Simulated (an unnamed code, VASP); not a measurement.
One calculation of Rb3H, two programs

INCAR

```
ALGO     = Normal         # electronic algorithm
EDIFF    = 1E-6           # SCF threshold, eV
EDIFFG   = -0.04          # ionic threshold
ENCUT    = 600            # plane-wave cutoff, eV
GGA      = PE             # functional
IBRION   = 2              # ionic algorithm
ISIF     = 3              # what is computed and relaxed
ISMEAR   = 0              # smearing method
LASPH    = True           # aspherical terms in the spheres
LCHARG   = False          # write CHGCAR
LREAL    = False          # projectors in reciprocal space
LWAVE    = False          # write WAVECAR
NELM     = 80             # most SCF steps
NSW      = 90             # ionic steps
PREC     = Accurate       # precision mode
SIGMA    = 0.1            # smearing width, eV
```

File KPOINTS:

```
k-points
0
Gamma
  4 4 4
```

File POSCAR:

```
Rb3H
1.0
    5.0168280199      0.0000000000      0.0000000000
    0.0000000000      5.0168280199      0.0000000000
    0.0000000000      0.0000000000      5.0168280199
Rb H
3 1
Direct
    0.0000000000      0.5000000000      0.5000000000
    0.5000000000      0.0000000000      0.5000000000
    0.5000000000      0.5000000000      0.0000000000
    0.0000000000      0.0000000000      0.0000000000
```

Input for the unnamed code:

```yaml
crystal:
  lattice:
    - [5.0168280199, 0.0, 0.0]
    - [0.0, 5.0168280199, 0.0]
    - [0.0, 0.0, 5.0168280199]
  atoms:
    - { symbol: Rb, position: [0.0, 0.5, 0.5] }
    - { symbol: Rb, position: [0.5, 0.0, 0.5] }
    - { symbol: Rb, position: [0.5, 0.5, 0.0] }
    - { symbol: H, position: [0.0, 0.0, 0.0] }
basis:
  ecutwfc: 420
kpoints:
  mp_grid: { grid: [4, 4, 4] }
hamiltonian:
  xc: pbe
scf:
  occupations: { method: gaussian, width: 0.1 }
  lower_state_search: "off"
output:
  forces: true
  stress: true
  eigenvalues: true
relax:
  adjacent_minimum: "off"
  f_tol: 0.04
  max_steps: 70
  cell: { stress_tol: 0.4 }
```

Alike in both runs: task relaxation of cell and atoms; functional PBE; k mesh 4 × 4 × 4; occupations gaussian, width 0.1 eV; no spin polarisation.

|  | VASP | unnamed code |
| --- | --- | --- |
| version | VASP 6.6.1 | unnamed code |
| potentials or method | VASP PAW PBE potentials, release 64 (Rb_sv, H) | scalar-relativistic, plane waves, PAW |
| plane-wave cutoff (eV) | 600 | 420 |
| valence electrons in the cell | 28 | 28 |

```tsv
	VASP	unnamed code	unnamed code less VASP
gap on the k mesh at the Fermi level, each at its own relaxed structure (eV)	none	none	-
relaxed volume (Å³/atom)	59.87	58.14	-1.733
relaxed length of the cell vector where the two differ most in proportion (Å)	6.210	6.150	-0.0605
```

A gap of «none» marks a metal or a gap that the smearing closes.

Noted on VASP's run: the volume moved by over 15 %.

How long it took:

- unnamed code: 18 s of wall time on 1 thread of an Intel Xeon Platinum 8488C (Sapphire Rapids), started by `dft run input.yaml --threads 1 --pin off --max-ram 2560MiB --backend cpu --events-out ev --progress --plain --runs-dir out`.

Each run was timed once on a host shared with other jobs, which can slow it. The unnamed code's time covers its whole relaxation, of 7 steps. The unnamed code was a development build.
